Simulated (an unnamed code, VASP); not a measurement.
# Si2W3: VASP beside the unnamed code

```xyz
10
Lattice="6.5824 0.0000 0.0000 0.0000 6.5824 0.0000 0.0000 0.0000 3.2749" Properties=species:S:1:pos:R:3 pbc="T T T"
Si    0.8826    4.1738   -0.0900
Si    5.6999    2.4087    0.0000
Si    4.1738    5.6999    0.0000
Si    2.4087    0.8826    0.0000
W     3.2912    3.2912    0.0000
W     0.0000    0.0000    0.0000
W     4.3435    1.0523    1.6375
W     2.2390    5.5302    1.6375
W     1.0523    2.2390    1.6375
W     5.5302    4.3435    1.6375
```

Alike in both runs: task single point; functional PBEsol; k mesh 6 × 6 × 12; occupations gaussian, width 0.15 eV; no spin polarisation.

|  | VASP | unnamed code |
| --- | --- | --- |
| version | VASP 6.6.1 | unnamed code |
| potentials or method | VASP PAW PBE potentials, release 64 (Si, W_sv) | scalar-relativistic, plane waves, PAW |
| plane-wave cutoff (eV) | 520 | 420 |
| valence electrons in the cell | 100 | 100 |

|  | VASP | unnamed code | unnamed code less VASP |
| --- | --- | --- | --- |
| gap on the k mesh at the Fermi level (eV) | none | none | - |
| pressure (GPa) | 0.6 | 0.2 | -0.46 |
| traceless stress, the component that is largest in VASP (GPa) | 0.06 | 0.06 | -0.001 |
| rms of the force components (eV/Å) | 0.253 | 0.251 | -0.0015 |

VASP's potentials were made for PBE, not for PBEsol. Atom by atom the forces differ by 0.003 eV/Å (rms over components). A gap of «none» marks a metal or a gap that the smearing closes. With one functional, cell and mesh, what is left measures potentials, basis and numerics.

Neither program's run includes spin-orbit coupling.

Time and hardware:

|  | VASP | unnamed code |
| --- | --- | --- |
| wall time | not given | 17 s |
| run on | 1 core | 2 threads |
| processor | Intel Xeon 6975P-C (Granite Rapids) | AMD EPYC 9R45 (Zen 5) |
| launch command | `mpirun -np 1 vasp_std > vasp.out` | `dft run input.yaml --threads 2 --pin off --max-ram 5120MiB --backend cpu --events-out ev --progress --plain --runs-dir out` |

Each run was timed once on a shared host, so it is rough. A time includes anything else that the run computed. The unnamed code was a development build. These times show the scale of the cost.
